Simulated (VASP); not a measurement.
# Zn31S32 (a cell with a defect) in VASP: single point with HSE06

Aim: the single point of Zn31S32 (a cell with a defect) with HSE06.

Everything below comes from runs of VASP 6.6.1. Logs are shortened: lines on timing, memory, paths and dates and some standing lists are left out, and cuts for length are marked.

## 1. The cell of the first run

The cell holds a defect, 63 atoms: a = 10.713 Å, b = 10.713 Å, c = 10.713 Å, α = 90.00°, β = 90.00°, γ = 90.00°.

## 2. Single point, HSE06

File POSCAR:

```
Zn31S32
1.0
   10.7125360000      0.0000000000      0.0000000000
    0.0000000000     10.7125360000      0.0000000000
    0.0000000000      0.0000000000     10.7125360000
Zn S
31 32
Direct
    0.9989790000      0.9992720000      0.0011400000
    0.9945530000      0.9948470000      0.5091780000
    0.0057850000      0.5018630000      0.0020290000
    0.9936850000      0.5034040000      0.4981810000
    0.5015670000      0.0060760000      0.0020310000
    0.5031130000      0.9939790000      0.4981770000
    0.4992230000      0.4995180000      0.9978540000
    0.2505550000      0.2508500000      0.0017660000
    0.2546080000      0.2549030000      0.5093530000
    0.2435320000      0.7482730000      0.0017630000
    0.2558260000      0.7465900000      0.4981440000
    0.7479780000      0.2438230000      0.0017600000
    0.7463000000      0.2561180000      0.4981470000
    0.7499570000      0.7502530000      0.9981610000
    0.6268690000      0.6271160000      0.4438860000
    0.2488220000      0.0013920000      0.2548670000
    0.2484070000      0.0009550000      0.7524700000
    0.2582840000      0.5030210000      0.2594170000
    0.2543710000      0.4954720000      0.7427680000
    0.7477520000      0.9922420000      0.2589250000
    0.7541390000      0.9941460000      0.7420180000
    0.7572990000      0.4923210000      0.2396410000
    0.7522360000      0.4971930000      0.7554550000
    0.0011000000      0.2491140000      0.2548680000
    0.0006600000      0.2487020000      0.7524710000
    0.9919470000      0.7480540000      0.2589230000
    0.9938530000      0.7544340000      0.7420200000
    0.5027220000      0.2585800000      0.2594150000
    0.4951780000      0.2546640000      0.7427700000
    0.4920310000      0.7575890000      0.2396600000
    0.4968940000      0.7525330000      0.7554520000
    0.1243810000      0.1246740000      0.1263000000
    0.1242750000      0.1245700000      0.6259570000
    0.1246320000      0.6248220000      0.1343870000
    0.1243870000      0.6247560000      0.6228130000
    0.6245250000      0.1249310000      0.1343870000
    0.6244610000      0.1246820000      0.6228130000
    0.6243140000      0.6246080000      0.1215920000
    0.6279640000      0.6282600000      0.6495210000
    0.3752620000      0.3755600000      0.1274330000
    0.3819940000      0.3822870000      0.6185310000
    0.3683700000      0.8807370000      0.1190880000
    0.3735140000      0.8757650000      0.6276080000
    0.8804490000      0.3686580000      0.1190810000
    0.8754680000      0.3738110000      0.6276110000
    0.8738990000      0.8741970000      0.1270550000
    0.8659650000      0.8662580000      0.6162940000
    0.3756950000      0.1259570000      0.3779320000
    0.3750610000      0.1270220000      0.8752110000
    0.3895270000      0.6273600000      0.3777290000
    0.3690640000      0.6245380000      0.8777600000
    0.8736840000      0.1241730000      0.3779170000
    0.8732840000      0.1218320000      0.8745610000
    0.8604880000      0.6227920000      0.3769150000
    0.8794300000      0.6247230000      0.8780640000
    0.1256620000      0.3759900000      0.3779320000
    0.1267290000      0.3753550000      0.8752090000
    0.1238780000      0.8739790000      0.3779170000
    0.1215390000      0.8735780000      0.8745630000
    0.6270730000      0.3898230000      0.3777240000
    0.6242420000      0.3693590000      0.8777610000
    0.6225060000      0.8607820000      0.3769210000
    0.6244270000      0.8797240000      0.8780630000
```

File INCAR.step1:

```
SYSTEM = Zn31S32
ALGO     = Normal         ! electronic algorithm
EDIFF    = 1E-5           ! SCF threshold, eV
ENCUT    = 400            ! plane-wave cutoff, eV
GGA      = PE             ! functional
GGA_COMPAT= .False.      
ISIF     = 2              ! what is computed and relaxed
ISMEAR   = -1             ! smearing method
ISYM     = -1           
KPAR     = 1            
LASPH    = .True.         ! aspherical terms in the spheres
LCHARG   = .False.        ! write CHGCAR
LREAL    = Auto         
LWAVE    = .True.         ! write WAVECAR
NBANDS   = 319            ! bands
NELECT   = 566.0        
NELM     = 120            ! most SCF steps
PREC     = Accurate       ! precision mode
SIGMA    = 0.05           ! smearing width, eV
```

File INCAR.step2:

```
SYSTEM = Zn31S32
ALGO     = Normal         ! electronic algorithm
EDIFF    = 1E-6           ! SCF threshold, eV
ENCUT    = 400            ! plane-wave cutoff, eV
GGA      = PE             ! functional
GGA_COMPAT= .False.      
HFSCREEN = 0.2079         ! screening, 1/A
ISIF     = 2              ! what is computed and relaxed
ISMEAR   = -1             ! smearing method
ISTART   = 1            
ISYM     = -1           
KPAR     = 1            
LASPH    = .True.         ! aspherical terms in the spheres
LCHARG   = .False.        ! write CHGCAR
LHFCALC  = .True.         ! exact exchange
LREAL    = Auto         
LWAVE    = .False.        ! write WAVECAR
NBANDS   = 319            ! bands
NELECT   = 566.0        
NELM     = 120            ! most SCF steps
PREC     = Accurate       ! precision mode
PRECFOCK = Fast         
SIGMA    = 0.05           ! smearing width, eV
```

File KPOINTS:

```
explicit points
1
Reciprocal
  0.25000000   0.25000000   0.25000000 1
```

Potentials or basis: VASP PAW PBE potentials, release 64 (Zn, S).

Command:

```
cat potpaw_PBE.64/Zn/POTCAR potpaw_PBE.64/S/POTCAR > POTCAR
cp INCAR.step1 INCAR
mpirun -np 4 vasp_std > vasp.out
cp INCAR.step2 INCAR
mpirun -np 4 vasp_std > vasp.out
```

OUTCAR:

```text
SYSTEM = Zn31S32
   EDIFF = 1E-6
   ENCUT = 400
   GGA = PE
   HFSCREEN = 0.2079
   ISIF = 2
   ISMEAR = -1
   ISTART = 1
   ISYM = -1
   LASPH = .True.
   LHFCALC = .True.
   LREAL = Auto
   NELECT = 566.0
   NELM = 120
   PREC = Accurate
   PRECFOCK = Fast

 ion  position               nearest neighbor table
   1  0.999  0.999  0.001-  59 2.32  53 2.32  32 2.33  46 2.33
   2  0.995  0.995  0.509-  47 2.26  33 2.33  58 2.36  52 2.36
   3  0.006  0.502  0.002-  55 2.31  57 2.32  34 2.32  44 2.33
   4  0.994  0.503  0.498-  54 2.32  35 2.33  45 2.34  56 2.35
   5  0.502  0.006  0.002-  63 2.31  49 2.32  36 2.32  42 2.33
   6  0.503  0.994  0.498-  62 2.31  37 2.33  43 2.34  48 2.35
   7  0.499  0.500  0.998-  38 2.31  61 2.32  51 2.32  40 2.34
   8  0.251  0.251  0.002-  57 2.32  49 2.32  40 2.32  32 2.33
   9  0.255  0.255  0.509-  41 2.26  33 2.34  48 2.36  56 2.36
  10  0.244  0.748  0.002-  51 2.31  59 2.32  42 2.32  34 2.32
  11  0.256  0.747  0.498-  50 2.31  43 2.33  35 2.34  58 2.35
  12  0.748  0.244  0.002-  61 2.31  53 2.32  44 2.32  36 2.32
  13  0.746  0.256  0.498-  60 2.31  45 2.33  37 2.34  52 2.35
  14  0.750  0.750  0.998-  38 2.32  63 2.32  55 2.32  46 2.33
  15  0.627  0.627  0.444-  39 2.20  54 2.60  62 2.60  60 2.64  50 2.64  22 2.97  30 2.97
  16  0.249  0.001  0.255-  48 2.32  58 2.32  32 2.33  42 2.33
  17  0.248  0.001  0.752-  33 2.31  43 2.32  49 2.32  59 2.33
  18  0.258  0.503  0.259-  50 2.31  40 2.33  56 2.34  34 2.36
  19  0.254  0.495  0.743-  41 2.26  35 2.35  51 2.35  57 2.35
  20  0.748  0.992  0.259-  62 2.32  46 2.33  52 2.33  36 2.35
  21  0.754  0.994  0.742-  47 2.26  37 2.35  53 2.35  63 2.36
  22  0.757  0.492  0.240-  44 2.27  54 2.31  60 2.31  38 2.37  15 2.97
  23  0.752  0.497  0.755-  39 2.24  45 2.32  55 2.33  61 2.34
  24  0.001  0.249  0.255-  56 2.32  52 2.32  32 2.33  44 2.33
  25  0.001  0.249  0.752-  33 2.31  45 2.32  57 2.32  53 2.33
  26  0.992  0.748  0.259-  54 2.32  46 2.33  58 2.33  34 2.35
  27  0.994  0.754  0.742-  47 2.26  35 2.35  59 2.35  55 2.36
  28  0.503  0.259  0.259-  60 2.31  40 2.33  48 2.34  36 2.36
  29  0.495  0.255  0.743-  41 2.26  37 2.35  61 2.35  49 2.35
  30  0.492  0.758  0.240-  42 2.27  62 2.31  50 2.31  38 2.37  15 2.97
  31  0.497  0.753  0.755-  39 2.24  43 2.32  63 2.33  51 2.34
  32  0.124  0.125  0.126-   1 2.33  24 2.33  16 2.33   8 2.33
  33  0.124  0.125  0.626-  17 2.31  25 2.31   2 2.33   9 2.34
  34  0.125  0.625  0.134-   3 2.32  10 2.32  26 2.35  18 2.36
  35  0.124  0.625  0.623-   4 2.33  11 2.34  19 2.35  27 2.35
  36  0.625  0.125  0.134-   5 2.32  12 2.32  20 2.35  28 2.36
  37  0.624  0.125  0.623-   6 2.33  13 2.34  29 2.35  21 2.35
  38  0.624  0.625  0.122-   7 2.31  14 2.32  22 2.37  30 2.37
  39  0.628  0.628  0.650-  15 2.20  23 2.24  31 2.24
[... 218 lines left out ...]
   EFERMI_NEDOS =   21; number of points for ismear=-14 and -15
   IALGO  =     38    algorithm
   IMIX   =      1    mixing-type and parameters
     AMIX     =   0.40;   BMIX     =  1.00
     AMIX_MAG =   1.60;   BMIX_MAG =  1.00
  volume/ion in A,a.u.               =      19.51       131.68
  Fermi-wavevector in a.u.,A,eV,Ry     =   1.264119  2.388839 21.742073  1.597997
  Thomas-Fermi vector in A             =   2.397441
   LORBIT       =      0    0 simple, 1 ext, 2 COOP (PROOUT), +10 PAW based schemes
   GGA     = PE    functional components
   LHFCALC =     T    Hartree Fock is set to
   PRECFOCK=fast      Normal, Fast or Accurate (Low or Medium for compatibility)
   ENCUT4O =  -1.0   cutoff for four orbital integrals eV
   NKREDX  =     1    reduce k-point grid by
   NKREDY  =     1    reduce k-point grid by
   NKREDZ  =     1    reduce k-point grid by
   AEXX    =    0.2500 exact exchange contribution
   HFSCREEN=    0.2079 screening length (either q_TF or 0.3 A-1)
   HFSCREENC=   0.2079 screening length for correlation (either q_TF or 0.3 A-1)
   ENCUTFOCK=  -1.0 apply spherical cutoff to Coloumb kernel
   IVDW    =     0    specifies the selected vdW correction
   LEPSILON=     F    determine dielectric tensor
   LRPA    =     F    only Hartree local field effects (RPA)
 non-spin polarized calculation
  energy-cutoff  :      400.00
  volume of cell :     1229.35
 maximum number of plane-waves:     22331
 NGX is ok and might be reduce to    70

 number of electron     566.0000061 magnetization

 Free energy of the ion-electron system (eV)
  ---------------------------------------------------
  ext. energy  EPLUGINS =         0.00000000
  ---------------------------------------------------
  free energy    TOTEN  =      -256.62763805 eV

  energy without entropy =     -256.62763805  energy(sigma->0) =     -256.62763805

 E-fermi :   2.9252     XC(G=0):  -8.0454

 val. band max:        1.7352483929   @ k =   0.2500   0.2500   0.2500
 cond. band min:       5.3795589271   @ k =   0.2500   0.2500   0.2500
 fundamental gap:      3.6443105342
 Fermi energy:         2.9251933021

 k-point     1 :       0.2500    0.2500    0.2500
  band No.  band energies     occupation
      1     -12.8733      2.00000
      2     -12.5870      2.00000
      3     -12.5442      2.00000
      4     -12.5048      2.00000
      5     -12.3217      2.00000
      6     -12.3076      2.00000
[... 287 lines left out ...]
    294       6.9082      0.00000
    295       6.9367      0.00000
 [bands above 295 left out]

------------------------ aborting loop because EDIFF is reached ----------------------------------------

  FORCE on cell =-STRESS in cart. coord.  units (eV):
  Direction    XX          YY          ZZ          XY          YZ          ZX
  --------------------------------------------------------------------------------------
  -------------------------------------------------------------------------------------
  Total       30.0324993     30.0298876     35.0607892     -3.4198264     -1.6020642     -1.6021812
  in kB       39.1403923     39.1369886     45.6936012     -4.4569499     -2.0879188     -2.0880713
  external PRESSURE =      41.3236607 kB  Pullay stress =       0.0000000 kB

 VOLUME and BASIS-vectors are now :
 -----------------------------------------------------------------------------
  energy-cutoff  :      400.00
  volume of cell :     1229.35
      direct lattice vectors                 reciprocal lattice vectors
    10.712536000  0.000000000  0.000000000     0.093348578  0.000000000  0.000000000
     0.000000000 10.712536000  0.000000000     0.000000000  0.093348578  0.000000000
     0.000000000  0.000000000 10.712536000     0.000000000  0.000000000  0.093348578

 POSITION                                       TOTAL-FORCE (eV/Angst)
 -----------------------------------------------------------------------------------
     10.70160     10.70474      0.01221        -0.004565     -0.006030      0.001923
     10.65418     10.65733      5.45459        -0.008250     -0.008371     -0.031417
      0.06197      5.37623      0.02174        -0.024899      0.002556     -0.017179
     10.64489      5.39273      5.33678        -0.003318      0.000474      0.005158
      5.37305      0.06509      0.02176         0.002487     -0.024181     -0.017557
      5.38962     10.64804      5.33674         0.000105     -0.003582      0.005772
[... 55 lines left out ...]
      6.66862      9.22116      4.03778         0.033108     -0.022434      0.012038
      6.68920      9.42408      9.40628         0.014429      0.043219      0.039845
 -----------------------------------------------------------------------------------
    total drift:                                0.023509      0.005179     -0.062734

  FREE ENERGIE OF THE ION-ELECTRON SYSTEM (eV)
  ---------------------------------------------------
  free  energy   TOTEN  =      -256.6276380471 eV

  energy  without entropy=     -256.6276380470  energy(sigma->0) =     -256.62763805
```

It took 14 min on 4 MPI ranks of Intel Xeon 6975P-C (Granite Rapids), shared host; peak memory 0.68 GiB.

What came out:

```
Free energy   : -256.6276 eV
Largest force : 0.090 eV/Å
```

Forces on the atoms (eV/Å):
```
Zn  -0.005 -0.006  0.002
Zn  -0.008 -0.008 -0.031
Zn  -0.025  0.003 -0.017
Zn  -0.003  0.000  0.005
Zn   0.002 -0.024 -0.018
Zn   0.000 -0.004  0.006
Zn  -0.012 -0.012 -0.016
Zn  -0.003 -0.004  0.003
Zn  -0.004 -0.004 -0.038
Zn   0.009 -0.009 -0.015
Zn  -0.005 -0.014  0.007
Zn  -0.008  0.009 -0.015
Zn  -0.015 -0.005  0.007
Zn   0.007  0.005 -0.023
Zn   0.007  0.009  0.056
Zn   0.001 -0.015 -0.001
Zn   0.017 -0.025 -0.006
Zn   0.000 -0.005  0.011
Zn  -0.002  0.023  0.002
Zn  -0.014 -0.008  0.012
Zn  -0.032 -0.014  0.000
Zn  -0.015  0.006  0.002
Zn  -0.071  0.043 -0.035
Zn  -0.014  0.000 -0.001
Zn  -0.025  0.016 -0.006
Zn  -0.009 -0.014  0.011
Zn  -0.013 -0.033 -0.001
Zn  -0.004  0.001  0.012
Zn   0.023 -0.003  0.002
Zn   0.005 -0.015  0.002
Zn   0.043 -0.071 -0.035
S    0.006  0.006 -0.007
S    0.007  0.008 -0.003
S    0.007  0.005  0.022
S    0.005  0.006  0.012
S    0.005  0.006  0.022
S    0.006  0.005  0.012
S    0.005  0.005  0.037
S   -0.009 -0.009 -0.018
S   -0.007 -0.006 -0.008
S    0.039  0.040 -0.043
S   -0.022  0.032 -0.017
S   -0.033  0.043 -0.011
S    0.031 -0.022 -0.017
S    0.043 -0.033 -0.012
S    0.014  0.015 -0.009
S   -0.013 -0.014 -0.031
S   -0.001  0.001 -0.001
S    0.000  0.007 -0.002
S    0.025 -0.036  0.018
S   -0.011 -0.001  0.027
S    0.009  0.009 -0.001
S    0.012  0.007  0.001
S   -0.023  0.033  0.012
S    0.043  0.015  0.040
S    0.001  0.000 -0.001
S    0.007  0.001 -0.002
S    0.008  0.010 -0.001
S    0.007  0.012  0.001
S   -0.036  0.025  0.019
S   -0.001 -0.010  0.027
S    0.033 -0.022  0.012
S    0.014  0.043  0.040
```

Caveat: the cell carries a net charge on a neutralising background, which shifts energy and pressure; the cell is charged against a uniform background, so pressure and absolute levels hang on convention; the PAW data sets were made with another functional, which shifts forces and pressure a little.
